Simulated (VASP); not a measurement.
Runs of VASP 6.6.1 on CdS. The structure is that of space group F-43m (No. 216), or close to it. The cells are those of the table. 

| task | cell | k mesh | cutoff (eV) | smearing | gap on the mesh (eV) | pressure (GPa) |
| --- | --- | --- | --- | --- | --- | --- |
| relaxation of cell and atoms | relaxed from a = 4.125 Å, angles 60.0°, 2 atoms | 14 × 14 × 14 | 600 | fermi-dirac 0.05 eV | 1.01 | 0.0 |
| single point | a = 4.024 Å, angles 60.0°, 2 atoms | 8 × 8 × 8 | 520 | gaussian 0.01 eV | (b) | 5.5 |
| single point | a = 4.119 Å, angles 60.0°, 2 atoms | 14 × 14 × 14 | 520 | fermi-dirac 0.05 eV | 1.02 | (a) |
| relaxation of cell and atoms | relaxed to 5 GPa from a = 4.119 Å, angles 60.0°, 2 atoms | 8 × 8 × 8 | 600 | gaussian 0.01 eV | 1.15 | 5.0 |

Alike in all rows: level PBEsol; potentials or basis VASP PAW PBE potentials, release 64 (Cd, S); no spin polarisation.

Problem. Estimate the missing entries.

Solution. (a) 0.4; (b) 1.16.

Caveats: the PAW data sets were made with another functional, which shifts forces and pressure a little; the cell stands under pressure (at least some runs); the cell is relaxed towards a set pressure, so the run minimises the enthalpy, not the energy (at least some runs).

A k mesh can miss the band edges, and the runs leave out spin-orbit coupling on Cd.

Wall times with 2 atoms in the input: PBEsol single point (2 runs), 18 to 62 s each; PBEsol cell relaxation (2 runs), 56 s to 2.5 min each. They ran on one MPI rank of AMD EPYC 9R45 (Zen 5). Launch command: `mpirun -np 1 vasp_std > vasp.out`. The times give a sense of scale, and aren't a controlled comparison. The hosts were shared with other jobs, which can slow a run.
